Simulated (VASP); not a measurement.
# C in VASP: single point with PBEsol+D4

Aim: the single point of C with PBEsol+D4.

Everything below comes from runs of VASP 6.6.1. Logs are shortened: lines on timing, memory, paths and dates and some standing lists are left out, and cuts for length are marked.

### 1 The cell of the first run

The cell holds a slab with vacuum, 2 atoms: a = 2.499 Å, b = 2.499 Å, c = 20.980 Å, α = 90.00°, β = 90.00°, γ = 120.00°.

### 2 Single point, PBEsol+D4

Input file INCAR:

```
  PREC = Accurate
  ENCUT = 520
  EDIFF = 1E-6
  ISMEAR = 0
  SIGMA = 0.04
  LREAL = False
  LASPH = True
  NELM = 120
  ALGO = Normal
  ISIF = 2
  LWAVE = False
  LCHARG = False
  LDIPOL = True
  IDIPOL = 3
  DIPOL = 0.5 0.5 0.671
  GGA = PS
  IVDW = 13
  NBANDS = 11
  GGA_COMPAT = False
  NELMDL = -8
```

Input file KPOINTS:

```
regular mesh
0
Gamma
  15 15 1
```

Input file POSCAR:

```
C
1.0
    2.4987496745      0.0000000000      0.0000000000
   -1.2493748372      2.1639806958      0.0000000000
    0.0000000000      0.0000000000     20.9804600188
C
2
Direct
    0.3333333333      0.6666666667      0.6704645831
    1.0000000000      0.0000000000      0.6705423077
```

Potentials or basis: VASP PAW PBE potentials, release 64 (C).

Launch:

```sh
cat potpaw_PBE.64/C/POTCAR > POTCAR
mpirun -np 1 vasp_std > vasp.out
```

OUTCAR:

```text
PREC = Accurate
   ENCUT = 520
   EDIFF = 1E-6
   ISMEAR = 0
   LREAL = False
   LASPH = True
   NELM = 120
   ISIF = 2
   GGA = PS
   IVDW = 13
   NELMDL = -8

 ion  position               nearest neighbor table
   1  0.333  0.667  0.670-   2 1.44   2 1.44   2 1.44
   2  0.000  0.000  0.671-   1 1.44   1 1.44   1 1.44

  LATTYP: Found a hexagonal cell.
 ALAT       =     2.4987496745
 C/A-ratio  =     8.3963832924

  Lattice vectors:

 A1 = (   2.4987496745,   0.0000000000,   0.0000000000)
 A2 = (  -1.2493748372,   2.1639806958,   0.0000000000)
 A3 = (   0.0000000000,   0.0000000000,  20.9804600188)

Analysis of symmetry for initial positions (statically):
=====================================================================
 Subroutine PRICEL returns:
 Original cell was already a primitive cell.

 Routine SETGRP: Setting up the symmetry group for a
 hexagonal supercell.

 Subroutine GETGRP returns: Found 12 space group operations
 (whereof  6 operations were pure point group operations)
 out of a pool of 24 trial point group operations.

The static configuration has the point symmetry C_3v.
 The point group associated with its full space group is D_3d.

Analysis of symmetry for dynamics (positions and initial velocities):
=====================================================================
 Subroutine PRICEL returns:
 Original cell was already a primitive cell.

 Routine SETGRP: Setting up the symmetry group for a
 hexagonal supercell.

 Subroutine GETGRP returns: Found 12 space group operations
 (whereof  6 operations were pure point group operations)
 out of a pool of 24 trial point group operations.

The dynamic configuration has the point symmetry C_3v.
 The point group associated with its full space group is D_3d.

 Subroutine INISYM returns: Found 12 space group operations
 (whereof  6 operations are pure point group operations),
 and found     1 'primitive' translations

----------------------------------------------------------------------------------------

                                     Primitive cell

  volume of cell :     113.4465

  direct lattice vectors                    reciprocal lattice vectors
     2.498749674  0.000000000  0.000000000     0.400200152  0.231055666  0.000000000
    -1.249374837  2.163980696  0.000000000     0.000000000  0.462111331  0.000000000
     0.000000000  0.000000000 20.980460019     0.000000000  0.000000000  0.047663397

  length of vectors
     2.498749674  2.498749674 20.980460019     0.462111331  0.462111331  0.047663397

  position of ions in fractional coordinates (direct lattice)
     0.333333333  0.666666667  0.670464583
     0.000000000  0.000000000  0.670542308

  ion indices of the primitive-cell ions
   primitive index   ion index
                 1           1
                 2           2

----------------------------------------------------------------------------------------

 KPOINTS: regular mesh

Automatic generation of k-mesh.
 Grid dimensions read from file:
 generate k-points for:   15   15    1

 Generating k-lattice:

  Cartesian coordinates                     Fractional coordinates (reciprocal lattice)
     0.026680010  0.015403711  0.000000000     0.066666667  0.000000000  0.000000000
     0.000000000  0.030807422  0.000000000     0.000000000  0.066666667  0.000000000
     0.000000000  0.000000000  0.047663397     0.000000000  0.000000000  1.000000000

  Length of vectors
     0.030807422  0.030807422  0.047663397

  Shift w.r.t. Gamma in fractional coordinates (k-lattice)
     0.000000000  0.000000000  0.000000000

 Subroutine IBZKPT returns following result:
 ===========================================

 Found     27 irreducible k-points:

 Following reciprocal coordinates:
            Coordinates               Weight
  0.000000  0.000000  0.000000      1.000000
  0.066667  0.000000  0.000000      6.000000
  0.133333  0.000000  0.000000      6.000000
  0.200000 -0.000000  0.000000      6.000000
  0.266667  0.000000  0.000000      6.000000
  0.333333  0.000000  0.000000      6.000000
[... 16 lines left out ...]
  0.333333  0.200000  0.000000     12.000000
  0.400000  0.200000  0.000000      6.000000
 [... further k-points ...]
   k-points           NKPTS =     27   k-points in BZ     NKDIM =     27   number of bands    NBANDS=     11
   number of dos      NEDOS =    301   number of ions     NIONS =      2
   total plane-waves  NPLWV =  64000
   dimension x,y,z NGX =    20 NGY =   20 NGZ =  160
   dimension x,y,z NGXF=    40 NGYF=   40 NGZF=  320
   ions per type =               2
   NGX,Y,Z   is equivalent  to a cutoff of  13.31, 13.31, 12.68 a.u.
   NGXF,Y,Z  is equivalent  to a cutoff of  26.61, 26.61, 25.36 a.u.
 SYSTEM =  unknown system
   PREC   = accura    normal or accurate (medium, high low for compatibility)
   ISTART =      0    job   : 0-new  1-cont  2-samecut
   ICHARG =      2    charge: 1-file 2-atom 10-const
   ISPIN  =      1    spin polarized calculation?
   LNONCOLLINEAR =      F non collinear calculations
   LSORBIT =      F    spin-orbit coupling
   LASPH  =      T    aspherical Exc in radial PAW
   ENCUT  =  520.0 eV  38.22 Ry    6.18 a.u.   4.65  4.65 39.01*2*pi/ulx,y,z
   NELM   =    120;   NELMIN=  2; NELMDL= -8     # of ELM steps
   EDIFF  = 0.1E-05   stopping-criterion for ELM
   LREAL  =      F    real-space projection
   EDIFFG = 0.1E-04   stopping-criterion for IOM
   NSW    =      0    number of steps for IOM
   IBRION =     -1    ionic relax: 0-MD 1-quasi-New 2-CG
   NFREE  =      0    steps in history (QN), initial steepest desc. (CG)
   ISIF   =      2    stress and relaxation
   ISYM   =      2    0-nonsym 1-usesym 2-fastsym
   POTIM  = 0.5000    time-step for ionic-motion
   TEBEG  =    0.0;   TEEND  =   0.0 temperature during run
   PSTRESS=    0.0 pullay stress
   NELECT =       8.0000    total number of electrons
   NUPDOWN=      -1.0000    fix difference up-down
   EMIN   =  10.00;   EMAX   =-10.00  energy-range for DOS
   EFERMI =   0.00;   METHOD = LEGACY
   ISMEAR =     0;   SIGMA  =   0.04  broadening in eV -4-tet -1-fermi 0-gaus
   EFERMI_NEDOS =   21; number of points for ismear=-14 and -15
   IALGO  =     38    algorithm
   IMIX   =      4    mixing-type and parameters
     AMIX     =   0.40;   BMIX     =  1.00
     AMIX_MAG =   1.60;   BMIX_MAG =  1.00
  volume/ion in A,a.u.               =      56.72       382.79
  Fermi-wavevector in a.u.,A,eV,Ry     =   0.676355  1.278125  6.224061  0.457456
  Thomas-Fermi vector in A             =   1.753643
   LORBIT       =      0    0 simple, 1 ext, 2 COOP (PROOUT), +10 PAW based schemes
   GGA     = PS    functional components
   LHFCALC =     F    Hartree Fock is set to
   AEXX    =    0.0000 exact exchange contribution
   IVDW    =    13    specifies the selected vdW correction
   LEPSILON=     F    determine dielectric tensor
   LRPA    =     F    only Hartree local field effects (RPA)
 non-spin polarized calculation
 Gauss-broadening in eV      SIGMA  =   0.04
  energy-cutoff  :      520.00
  volume of cell :      113.45
 maximum number of plane-waves:      3079
 NGX is ok and might be reduce to    20

 dipolmoment           0.000000      0.000000      0.000007 electrons x Angstroem

 number of electron       8.0000000 magnetization

 dipolmoment           0.000000      0.000000     -0.000005 electrons x Angstroem

 Free energy of the ion-electron system (eV)
  ---------------------------------------------------
  ext. energy  EPLUGINS =         0.00000000
  ---------------------------------------------------
  free energy    TOTEN  =       -19.24972340 eV

  energy without entropy =      -19.24932220  energy(sigma->0) =      -19.24952280

 E-fermi :  -3.0240     XC(G=0):  -2.0744

 val. band max:       -3.0240206111   @ k =   0.3333   0.3333   0.0000
 cond. band min:      -3.0240192790   @ k =   0.3333   0.3333   0.0000
 fundamental gap:      0.0000013322
 Fermi energy:        -3.0240199452

 k-point     1 :       0.0000    0.0000    0.0000
  band No.  band energies     occupation
      1     -22.1941      2.00000
      2     -10.4093      2.00000
      3      -6.0449      2.00000
      4      -6.0449      2.00000
      5       0.5021      0.00000
      6       1.2946      0.00000
      7       1.4591      0.00000
      8       2.3732      0.00000
      9       2.7687      0.00000
     10       4.2777      0.00000
     11       4.8202      0.00000

 k-point     2 :       0.0667    0.0000    0.0000
  band No.  band energies     occupation
      1     -22.0915      2.00000
      2     -10.2875      2.00000
      3      -6.4632      2.00000
      4      -6.2597      2.00000
      5       0.6407      0.00000
      6       1.4352      0.00000
      7       1.6016      0.00000
      8       2.5143      0.00000
      9       2.9094      0.00000
     10       4.4173      0.00000
     11       4.9388      0.00000

 k-point     3 :       0.1333    0.0000    0.0000
  band No.  band energies     occupation
      1     -21.7842      2.00000
      2      -9.9242      2.00000
      3      -7.5725      2.00000
      4      -6.8043      2.00000
      5       1.0565      0.00000
      6       1.8568      0.00000
      7       2.0288      0.00000
      8       2.9373      0.00000
      9       3.3316      0.00000
     10       4.8352      0.00000
     11       5.0128      0.00000

 k-point     4 :       0.2000   -0.0000    0.0000
  band No.  band energies     occupation
      1     -21.2745      2.00000
      2      -9.3262      2.00000
      3      -9.0907      2.00000
      4      -7.4859      2.00000
      5       1.7488      0.00000
      6       2.5565      0.00000
      7       2.7409      0.00000
      8       3.6395      0.00000
      9       4.0324      0.00000
     10       4.8445      0.00000
     11       5.2140      0.00000

 k-point     5 :       0.2667    0.0000    0.0000
  band No.  band energies     occupation
      1     -20.5668      2.00000
      2     -10.7869      2.00000
      3      -8.5084      2.00000
      4      -8.1496      2.00000
      5       2.7147      0.00000
      6       3.3861      0.00000
      7       3.6747      0.00000
      8       3.7373      0.00000
      9       4.5474      0.00000
     10       4.6396      0.00000
     11       5.0413      0.00000
[... 211 lines left out ...]
 k-point    21 :       0.2000    0.2000    0.0000
  band No.  band energies     occupation
      1     -19.4725      2.00000
      2     -11.8498      2.00000
      3     -10.3450      2.00000
      4      -7.2629      2.00000
      5       1.7071      0.00000
      6       4.2324      0.00000
      7       5.0440      0.00000
      8       5.3046      0.00000
      9       6.1480      0.00000
     10       6.5656      0.00000
     11       7.3920      0.00000

 k-point    22 :       0.2667    0.2000    0.0000
  band No.  band energies     occupation
      1     -18.5014      2.00000
      2     -13.1028      2.00000
      3     -11.1460      2.00000
      4      -6.2043      2.00000
      5       0.2856      0.00000
      6       5.5942      0.00000
      7       6.3601      0.00000
      8       6.7275      0.00000
      9       7.4919      0.00000
     10       7.5367      0.00000
     11       7.9894      0.00000

 k-point    23 :       0.3333    0.2000    0.0000
  band No.  band energies     occupation
      1     -17.3881      2.00000
      2     -14.4873      2.00000
      3     -11.5663      2.00000
      4      -5.1050      2.00000
      5      -1.0526      0.00000
      6       7.1650      0.00000
      7       7.4264      0.00000
      8       7.6684      0.00000
      9       8.4355      0.00000
     10       8.9113      0.00000
     11       9.6387      0.00000

 k-point    24 :       0.4000    0.2000    0.0000
  band No.  band energies     occupation
      1     -16.4994      2.00000
      2     -15.4820      2.00000
      3     -11.6973      2.00000
      4      -4.4782      2.00000
      5      -1.7635      0.00000
      6       7.3214      0.00000
      7       8.1568      0.00000
      8       8.8567      0.00000
      9       9.0836      0.00000
     10      10.1427      0.00000
     11      10.4153      0.00000

 [... further k-points ...]

------------------------ aborting loop because EDIFF is reached ----------------------------------------

 vacuum level on the upper side and lower side of the slab       (xc-potential included)        -0.243        -0.241

  DFT-D4 for vdW energy calculation

  Edisp (eV):   -0.09436

  FORCE on cell =-STRESS in cart. coord.  units (eV):
  Direction    XX          YY          ZZ          XY          YZ          ZX
  --------------------------------------------------------------------------------------
  -------------------------------------------------------------------------------------
  Total      -2.13484    -2.13484    -0.01018    -0.00000     0.00000    -0.00000
  in kB     -30.14977   -30.14977    -0.14373    -0.00000     0.00000    -0.00000
  external pressure =      -20.15 kB  Pullay stress =        0.00 kB

 VOLUME and BASIS-vectors are now :
 -----------------------------------------------------------------------------
  energy-cutoff  :      520.00
  volume of cell :      113.45
      direct lattice vectors                 reciprocal lattice vectors
     2.498749674  0.000000000  0.000000000     0.400200152  0.231055666  0.000000000
    -1.249374837  2.163980696  0.000000000     0.000000000  0.462111331  0.000000000
     0.000000000  0.000000000 20.980460019     0.000000000  0.000000000  0.047663397

 POSITION                                       TOTAL-FORCE (eV/Angst)
 -----------------------------------------------------------------------------------
     -0.00000      1.44265     14.06666         0.000000     -0.000000      0.027698
      0.00000      0.00000     14.06829        -0.000000      0.000000     -0.027698
 -----------------------------------------------------------------------------------
    total drift:                                0.000001     -0.000001     -0.000054

  FREE ENERGIE OF THE ION-ELECTRON SYSTEM (eV)
  ---------------------------------------------------
  free  energy   TOTEN  =       -19.3440844180 eV

  energy  without entropy=      -19.3436832165  energy(sigma->0) =      -19.34388382

 vacuum level on the upper side and lower side of the slab         1.196         1.196
```

Run time: 68 s. Hardware: 1 thread of Intel Xeon (Emerald Rapids), shared host; peak memory 0.23 GiB.

Results:

```
Free energy                : -19.3441 eV
Largest force              : 0.028 eV/Å
Band gap on the k mesh     : zero (filled and empty bands touch)
Dispersion energy per atom : -0.047 eV
```

Forces on the atoms (eV/Å):
```
C    0.000  0.000  0.028
C    0.000  0.000 -0.028
```

Levels at points of the mesh, in eV from the Fermi level:
```
           k point  band 1  band 2  band 3  band 4  band 5  band 6  band 7  band 8
(0.00, 0.00, 0.00)  -19.17   -7.39   -3.02   -3.02    3.53    4.32    4.48    5.40
```

Caveat: the PAW data sets were made with another functional, which shifts forces and pressure a little.
